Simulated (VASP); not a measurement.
# NbN (Fm-3m) in VASP: notebook

NbN is run at these levels: PBE; tasks: single point, relaxation of cell and atoms.

Program: VASP 6.6.1. These are calculated values, not measurements. Logs are shortened: lines on timing, memory, paths and dates and some standing lists are left out, and cuts for length are marked.

## 1. The cell of the first run

Symmetry: Fm-3m, No. 225, cubic system. Conventional cell: a = 4.421 Å, b = 4.421 Å, c = 4.421 Å, α = 90.00°, β = 90.00°, γ = 90.00°. Nb (site symmetry m-3m) has 6 N at 2.21 Å within 2.9 Å. N (site symmetry m-3m) has 6 Nb at 2.21 Å within 2.9 Å.

## 2. Single point, PBE

INCAR reads:

```
SYSTEM = NbN
PREC = Accurate
ENCUT = 600
EDIFF = 1E-6
ISMEAR = 1
SIGMA = 0.0126
LREAL = .False.
LASPH = .True.
NELM = 120
ALGO = Normal
ISIF = 2
LWAVE = .False.
LCHARG = .False.
GGA = PE
NBANDS = 16
GGA_COMPAT = .False.
```

KPOINTS reads:

```
regular mesh
0
Gamma
  10 10 10
  0 0 0
```

POSCAR reads:

```
NbN
1.0
    0.0000000000      2.2106491220      2.2106491220
    2.2106491220      0.0000000000      2.2106491220
    2.2106491220      2.2106491220      0.0000000000
Nb N
1 1
Direct
    0.0000000000      0.0000000000      0.0000000000
    0.5000000000      0.5000000000      0.5000000000
```

Potentials or basis: VASP PAW PBE potentials, release 64 (Nb_sv, N).

Started as:

```
$ cat potpaw_PBE.64/Nb_sv/POTCAR potpaw_PBE.64/N/POTCAR > POTCAR
$ mpirun -np 1 vasp_std > vasp.out
```

OUTCAR:

```text
SYSTEM = NbN
   PREC = Accurate
   ENCUT = 600
   EDIFF = 1E-6
   ISMEAR = 1
   LREAL = .False.
   LASPH = .True.
   NELM = 120
   ISIF = 2
   GGA = PE

 ion  position               nearest neighbor table
   1  0.000  0.000  0.000-   2 2.21   2 2.21   2 2.21   2 2.21   2 2.21   2 2.21
   2  0.500  0.500  0.500-   1 2.21   1 2.21   1 2.21   1 2.21   1 2.21   1 2.21

  LATTYP: Found a face centered cubic cell.
 ALAT       =     4.4212982440

  Lattice vectors:

 A1 = (   0.0000000000,   2.2106491220,   2.2106491220)
 A2 = (   2.2106491220,   0.0000000000,   2.2106491220)
 A3 = (   2.2106491220,   2.2106491220,   0.0000000000)

Analysis of symmetry for initial positions (statically):
=====================================================================
 Subroutine PRICEL returns:
 Original cell was already a primitive cell.

 Routine SETGRP: Setting up the symmetry group for a
 face centered cubic supercell.

 Subroutine GETGRP returns: Found 48 space group operations
 (whereof 48 operations were pure point group operations)
 out of a pool of 48 trial point group operations.

The static configuration has the point symmetry O_h .

Analysis of symmetry for dynamics (positions and initial velocities):
=====================================================================
 Subroutine PRICEL returns:
 Original cell was already a primitive cell.

 Routine SETGRP: Setting up the symmetry group for a
 face centered cubic supercell.

 Subroutine GETGRP returns: Found 48 space group operations
 (whereof 48 operations were pure point group operations)
 out of a pool of 48 trial point group operations.

The dynamic configuration has the point symmetry O_h .

 Subroutine INISYM returns: Found 48 space group operations
 (whereof 48 operations are pure point group operations),
 and found     1 'primitive' translations

----------------------------------------------------------------------------------------

                                     Primitive cell

  volume of cell :      21.6067

  direct lattice vectors                    reciprocal lattice vectors
     0.000000000  2.210649122  2.210649122    -0.226177911  0.226177911  0.226177911
     2.210649122  0.000000000  2.210649122     0.226177911 -0.226177911  0.226177911
     2.210649122  2.210649122  0.000000000     0.226177911  0.226177911 -0.226177911

  length of vectors
     3.126329970  3.126329970  3.126329970     0.391751633  0.391751633  0.391751633

  position of ions in fractional coordinates (direct lattice)
     0.000000000  0.000000000  0.000000000
     0.500000000  0.500000000  0.500000000

  ion indices of the primitive-cell ions
   primitive index   ion index
                 1           1
                 2           2

----------------------------------------------------------------------------------------

 KPOINTS: regular mesh

Automatic generation of k-mesh.
 Grid dimensions read from file:
 generate k-points for:   10   10   10

 Generating k-lattice:

  Cartesian coordinates                     Fractional coordinates (reciprocal lattice)
    -0.022617791  0.022617791  0.022617791     0.100000000  0.000000000  0.000000000
     0.022617791 -0.022617791  0.022617791     0.000000000  0.100000000  0.000000000
     0.022617791  0.022617791 -0.022617791     0.000000000  0.000000000  0.100000000

  Length of vectors
     0.039175163  0.039175163  0.039175163

  Shift w.r.t. Gamma in fractional coordinates (k-lattice)
     0.000000000  0.000000000  0.000000000

 Subroutine IBZKPT returns following result:
 ===========================================

 Found     47 irreducible k-points:

 Following reciprocal coordinates:
            Coordinates               Weight
  0.000000  0.000000  0.000000      1.000000
  0.100000  0.000000  0.000000      8.000000
  0.200000  0.000000  0.000000      8.000000
  0.300000  0.000000  0.000000      8.000000
  0.400000  0.000000  0.000000      8.000000
  0.500000  0.000000  0.000000      4.000000
[... 16 lines left out ...]
  0.300000  0.300000  0.000000      6.000000
  0.400000  0.300000  0.000000     24.000000
 [... further k-points ...]
   k-points           NKPTS =     47   k-points in BZ     NKDIM =     47   number of bands    NBANDS=     16
   number of dos      NEDOS =    301   number of ions     NIONS =      2
   total plane-waves  NPLWV =  21952
   dimension x,y,z NGX =    28 NGY =   28 NGZ =   28
   dimension x,y,z NGXF=    56 NGYF=   56 NGZF=   56
   ions per type =               1   1
   NGX,Y,Z   is equivalent  to a cutoff of  14.89, 14.89, 14.89 a.u.
   NGXF,Y,Z  is equivalent  to a cutoff of  29.78, 29.78, 29.78 a.u.
 SYSTEM =  NbN
   PREC   = accura    normal or accurate (medium, high low for compatibility)
   ISTART =      0    job   : 0-new  1-cont  2-samecut
   ICHARG =      2    charge: 1-file 2-atom 10-const
   ISPIN  =      1    spin polarized calculation?
   LNONCOLLINEAR =      F non collinear calculations
   LSORBIT =      F    spin-orbit coupling
   LASPH  =      T    aspherical Exc in radial PAW
   ENCUT  =  600.0 eV  44.10 Ry    6.64 a.u.   6.24  6.24  6.24*2*pi/ulx,y,z
   NELM   =    120;   NELMIN=  2; NELMDL= -5     # of ELM steps
   EDIFF  = 0.1E-05   stopping-criterion for ELM
   LREAL  =      F    real-space projection
   EDIFFG = 0.1E-04   stopping-criterion for IOM
   NSW    =      0    number of steps for IOM
   IBRION =     -1    ionic relax: 0-MD 1-quasi-New 2-CG
   NFREE  =      0    steps in history (QN), initial steepest desc. (CG)
   ISIF   =      2    stress and relaxation
   ISYM   =      2    0-nonsym 1-usesym 2-fastsym
   POTIM  = 0.5000    time-step for ionic-motion
   TEBEG  =    0.0;   TEEND  =   0.0 temperature during run
   PSTRESS=    0.0 pullay stress
   NELECT =      18.0000    total number of electrons
   NUPDOWN=      -1.0000    fix difference up-down
   EMIN   =  10.00;   EMAX   =-10.00  energy-range for DOS
   EFERMI =   0.00;   METHOD = LEGACY
   ISMEAR =     1;   SIGMA  =   0.01  broadening in eV -4-tet -1-fermi 0-gaus
   EFERMI_NEDOS =   21; number of points for ismear=-14 and -15
   IALGO  =     38    algorithm
   IMIX   =      4    mixing-type and parameters
     AMIX     =   0.40;   BMIX     =  1.00
     AMIX_MAG =   1.60;   BMIX_MAG =  1.00
  volume/ion in A,a.u.               =      10.80        72.90
  Fermi-wavevector in a.u.,A,eV,Ry     =   1.540408  2.910950 32.284690  2.372858
  Thomas-Fermi vector in A             =   2.646500
   LORBIT       =      0    0 simple, 1 ext, 2 COOP (PROOUT), +10 PAW based schemes
   GGA     = PE    functional components
   LHFCALC =     F    Hartree Fock is set to
   AEXX    =    0.0000 exact exchange contribution
   IVDW    =     0    specifies the selected vdW correction
   LEPSILON=     F    determine dielectric tensor
   LRPA    =     F    only Hartree local field effects (RPA)
 non-spin polarized calculation
 Methfessel and Paxton  Order N= 1 SIGMA  =   0.01
  energy-cutoff  :      600.00
  volume of cell :       21.61
 maximum number of plane-waves:       736
 NGX is ok and might be reduce to    28

 number of electron      18.0000000 magnetization

 Free energy of the ion-electron system (eV)
  ---------------------------------------------------
  ext. energy  EPLUGINS =         0.00000000
  ---------------------------------------------------
  free energy    TOTEN  =       -20.53979499 eV

  energy without entropy =      -20.53978021  energy(sigma->0) =      -20.53979006

 E-fermi :  13.6954     XC(G=0): -13.2738

 val. band max:       13.6917982396   @ k =  -0.3000   0.4000   0.2000
 cond. band min:      13.7311511210   @ k =   0.3000   0.0000   0.0000
 fundamental gap:      0.0393528814
 Fermi energy:        13.6954422214

 k-point     1 :       0.0000    0.0000    0.0000
  band No.  band energies     occupation
      1     -42.7298      2.00000
      2     -18.4002      2.00000
      3     -18.4002      2.00000
      4     -18.4002      2.00000
      5      -3.8101      2.00000
      6      10.4080      2.00000
[... 8 lines left out ...]
     15      23.1270      0.00000
     16      36.0494      0.00000

 k-point     2 :       0.1000    0.0000    0.0000
  band No.  band energies     occupation
      1     -42.7181      2.00000
      2     -18.5017      2.00000
      3     -18.4087      2.00000
      4     -18.4087      2.00000
      5      -3.6022      2.00000
      6       9.4077      2.00000
[... 8 lines left out ...]
     15      23.7488      0.00000
     16      34.2262      0.00000

 k-point     3 :       0.2000    0.0000    0.0000
  band No.  band energies     occupation
      1     -42.6871      2.00000
      2     -18.7591      2.00000
      3     -18.4307      2.00000
      4     -18.4307      2.00000
      5      -3.0447      2.00000
      6       7.7807      2.00000
[... 8 lines left out ...]
     15      25.1250      0.00000
     16      31.9259      0.00000

 k-point     4 :       0.3000    0.0000    0.0000
  band No.  band energies     occupation
      1     -42.6486      2.00000
      2     -19.0626      2.00000
      3     -18.4578      2.00000
      4     -18.4578      2.00000
      5      -2.3097      2.00000
      6       6.2520      2.00000
[... 8 lines left out ...]
     15      25.8158      0.00000
     16      29.3679      0.00000
[... 324 lines left out ...]
 k-point    22 :      -0.2000    0.2000    0.0000
  band No.  band energies     occupation
      1     -42.6354      2.00000
      2     -19.0068      2.00000
      3     -18.6445      2.00000
      4     -18.4465      2.00000
      5      -2.2955      2.00000
      6       6.1493      2.00000
[... 8 lines left out ...]
     15      26.1902      0.00000
     16      27.0214      0.00000

 k-point    23 :       0.3000    0.3000    0.0000
  band No.  band energies     occupation
      1     -42.6222      2.00000
      2     -18.9752      2.00000
      3     -18.6084      2.00000
      4     -18.6084      2.00000
      5      -2.7699      2.00000
      6       6.5163      2.00000
[... 8 lines left out ...]
     15      27.9712      0.00000
     16      28.6044      0.00000

 k-point    24 :       0.4000    0.3000    0.0000
  band No.  band energies     occupation
      1     -42.5975      2.00000
      2     -19.0890      2.00000
      3     -18.6708      2.00000
      4     -18.6411      2.00000
      5      -2.7198      2.00000
      6       6.7690      2.00000
[... 8 lines left out ...]
     15      25.8493      0.00000
     16      28.5814      0.00000

 [... further k-points ...]
[... 5 lines left out ...]
  --------------------------------------------------------------------------------------
  -------------------------------------------------------------------------------------
  Total       -0.0909111     -0.0909111     -0.0909111      0.0000000      0.0000000     -0.0000000
  in kB       -6.7412093     -6.7412093     -6.7412093      0.0000000      0.0000000     -0.0000000
  external PRESSURE =      -6.7412093 kB  Pullay stress =       0.0000000 kB

 VOLUME and BASIS-vectors are now :
 -----------------------------------------------------------------------------
  energy-cutoff  :      600.00
  volume of cell :       21.61
      direct lattice vectors                 reciprocal lattice vectors
     0.000000000  2.210649122  2.210649122    -0.226177911  0.226177911  0.226177911
     2.210649122  0.000000000  2.210649122     0.226177911 -0.226177911  0.226177911
     2.210649122  2.210649122  0.000000000     0.226177911  0.226177911 -0.226177911

 POSITION                                       TOTAL-FORCE (eV/Angst)
 -----------------------------------------------------------------------------------
      0.00000      0.00000      0.00000        -0.000000     -0.000000     -0.000000
      2.21065      2.21065      2.21065         0.000000      0.000000      0.000000
 -----------------------------------------------------------------------------------
    total drift:                                0.000000      0.000000      0.000000

  FREE ENERGIE OF THE ION-ELECTRON SYSTEM (eV)
  ---------------------------------------------------
  free  energy   TOTEN  =       -20.5397949878 eV

  energy  without entropy=      -20.5397802088  energy(sigma->0) =      -20.53979006
```

Run time: 25 s. Hardware: 1 thread of AMD EPYC 7R13 (Zen 3), shared host; peak memory 0.14 GiB.

Results:

| Item | Value |
| --- | --- |
| Free energy | -20.5398 eV |
| Pressure | -0.7 GPa |
| Band gap on the k mesh | zero (bands 9 and 10 overlap by 3.39 eV) |

## 3. Relaxation of cell and atoms, PBE

This run uses another cell than the first one, of 11.17 Å³/atom.

INCAR reads:

```
  PREC = Accurate
  ENCUT = 600
  EDIFF = 1E-7
  ISMEAR = 1
  SIGMA = 0.0126
  LREAL = F
  LASPH = T
  NELM = 120
  ALGO = Normal
  ISIF = 3
  LWAVE = F
  LCHARG = F
  GGA = PE
  IBRION = 2
  NSW = 80
  EDIFFG = -0.03
  GGA_COMPAT = F
  NELMIN = 4
```

KPOINTS reads:

```
regular mesh
0
Gamma
  10 10 10
```

POSCAR reads:

```
NbN
1.0
    0.0000000000      2.2354320000      2.2354320000
    2.2354320000      0.0000000000      2.2354320000
    2.2354320000      2.2354320000      0.0000000000
Nb N
1 1
Direct
    0.0000000000      0.0000000000      0.0000000000
    0.5000000000      0.5000000000      0.5000000000
```

Potentials or basis: VASP PAW PBE potentials, release 64 (Nb_sv, N).

Started as:

```
$ cat potpaw_PBE.64/Nb_sv/POTCAR potpaw_PBE.64/N/POTCAR > POTCAR
$ mpirun -np 1 vasp_std > vasp.out
```

OUTCAR:

```text
PREC = Accurate
   ENCUT = 600
   EDIFF = 1E-7
   ISMEAR = 1
   LREAL = F
   LASPH = T
   NELM = 120
   ISIF = 3
   GGA = PE
   IBRION = 2
   NSW = 80
   EDIFFG = -0.03
   NELMIN = 4

 ion  position               nearest neighbor table
   1  0.000  0.000  0.000-   2 2.24   2 2.24   2 2.24   2 2.24   2 2.24   2 2.24
   2  0.500  0.500  0.500-   1 2.24   1 2.24   1 2.24   1 2.24   1 2.24   1 2.24

  LATTYP: Found a face centered cubic cell.
 ALAT       =     4.4708640000

  Lattice vectors:

 A1 = (   0.0000000000,   2.2354320000,   2.2354320000)
 A2 = (   2.2354320000,   0.0000000000,   2.2354320000)
 A3 = (   2.2354320000,   2.2354320000,   0.0000000000)

Analysis of symmetry for initial positions (statically):
=====================================================================
 Subroutine PRICEL returns:
 Original cell was already a primitive cell.

 Routine SETGRP: Setting up the symmetry group for a
 face centered cubic supercell.

 Subroutine GETGRP returns: Found 48 space group operations
 (whereof 48 operations were pure point group operations)
 out of a pool of 48 trial point group operations.

The static configuration has the point symmetry O_h .

Analysis of symmetry for dynamics (positions and initial velocities):
=====================================================================
[... 231 lines left out ...]

 number of electron      18.0000000 magnetization

 Free energy of the ion-electron system (eV)
  ---------------------------------------------------
  ext. energy  EPLUGINS =         0.00000000
  ---------------------------------------------------
  free energy    TOTEN  =       -20.54126590 eV

  energy without entropy =      -20.54125105  energy(sigma->0) =      -20.54126095

 E-fermi :  13.7197     XC(G=0): -13.2824

 val. band max:       13.7160196089   @ k =  -0.3000   0.4000   0.2000
 cond. band min:      13.7558462328   @ k =   0.3000   0.0000   0.0000
 fundamental gap:      0.0398266239
 Fermi energy:        13.7197328560

 k-point     1 :       0.0000    0.0000    0.0000
  band No.  band energies     occupation
      1     -42.7045      2.00000
      2     -18.3735      2.00000
      3     -18.3735      2.00000
      4     -18.3735      2.00000
      5      -3.7960      2.00000
      6      10.4275      2.00000
      7      10.4275      2.00000
      8      10.4275      2.00000
      9      11.7538      2.00000
     10      11.7538      2.00000
     11      11.7538      2.00000
     12      13.5753      2.00000
     13      13.5753      2.00000
[... 354 lines left out ...]
  band No.  band energies     occupation
      1     -42.5713      2.00000
      2     -19.0662      2.00000
      3     -18.6456      2.00000
      4     -18.6158      2.00000
      5      -2.7047      2.00000
      6       6.7862      2.00000
      7       8.4820      2.00000
      8       9.1339      2.00000
      9      10.3139      2.00000
     10      15.3759      0.00000
     11      16.0708      0.00000
     12      16.1531      0.00000
     13      17.6871      0.00000

 [... further k-points ...]

------------------------ aborting loop because EDIFF is reached ----------------------------------------

  FORCE on cell =-STRESS in cart. coord.  units (eV):
  Direction    XX          YY          ZZ          XY          YZ          ZX
  --------------------------------------------------------------------------------------
  -------------------------------------------------------------------------------------
  Total       -0.0314975     -0.0314975     -0.0314975     -0.0000000      0.0000000     -0.0000000
  in kB       -2.3391457     -2.3391457     -2.3391457     -0.0000000      0.0000000     -0.0000000
  external PRESSURE =      -2.3391457 kB  Pullay stress =       0.0000000 kB
[... 17 lines left out ...]
  FREE ENERGIE OF THE ION-ELECTRON SYSTEM (eV)
  ---------------------------------------------------
  free  energy   TOTEN  =       -20.5412658977 eV

  energy  without entropy=      -20.5412510537  energy(sigma->0) =      -20.54126095

 reached required accuracy - stopping structural energy minimisation
```

CONTCAR:

```text
NbN
   1.00000000000000
    -0.0000000000000000    2.2095288324582762    2.2095288324582762
     2.2095288324582762   -0.0000000000000000    2.2095288324582762
     2.2095288324582762    2.2095288324582762   -0.0000000000000000
  Nb              N
     1     1
Direct
     0.0000000000000000    0.0000000000000000    0.0000000000000000
     0.5000000000000000    0.5000000000000000    0.5000000000000000

  0.00000000E+00  0.00000000E+00  0.00000000E+00
  0.00000000E+00  0.00000000E+00  0.00000000E+00
```

Run time: 60 s. Hardware: 1 thread of AMD EPYC 7R13 (Zen 3), shared host; peak memory 0.15 GiB.

Results:

* Free energy: -20.5413 eV
* Relaxed volume: 10.79 Å³/atom
* Relaxed cell: a = 3.125 Å, b = 3.125 Å, c = 3.125 Å, α = 60.00°, β = 60.00°, γ = 60.00°
* Space group after relaxing (to 0.1 Å): Fm-3m (No. 225)
* Energy gained by relaxing: 12.8 meV/atom
* Ionic steps: 3
* Pressure after relaxing: -0.2 GPa

The path:
```
step  energy change (eV)  largest force (eV/Å)  pressure (GPa)  volume (Å³)
   1              0.0000                0.0000          -10.16        22.34
   2              0.0773                0.0000           24.60        20.13
   3             -0.0257                0.0000           -0.23        21.57
```

Final structure:
```yaml
crystal:
  lattice:
    - [0.00000, 2.20953, 2.20953]
    - [2.20953, 0.00000, 2.20953]
    - [2.20953, 2.20953, 0.00000]
  atoms:
    - { symbol: Nb, position: [0.00000, 0.00000, 0.00000] }
    - { symbol: N, position: [0.50000, 0.50000, 0.50000] }
```

Levels at points of the mesh, in eV from the Fermi level:
```tsv
k point	band 5	band 6	band 7	band 8	band 9	band 10	band 11	band 12	band 13
(0.00, 0.00, 0.00)	-17.52	-3.29	-3.29	-3.29	-1.97	-1.97	-1.97	-0.14	-0.14
(0.50, 0.00, 0.00)	-15.06	-9.02	-6.95	-6.95	1.43	1.43	1.93	4.47	6.63
(0.50, 0.50, 0.00)	-16.80	-5.72	-4.94	-3.97	-3.97	1.55	2.71	2.71	3.89
```

Caveat: the highest band is partly filled, so the run has too few bands.

The gap in the log of VASP goes by the Fermi energy; the results here count the filled bands.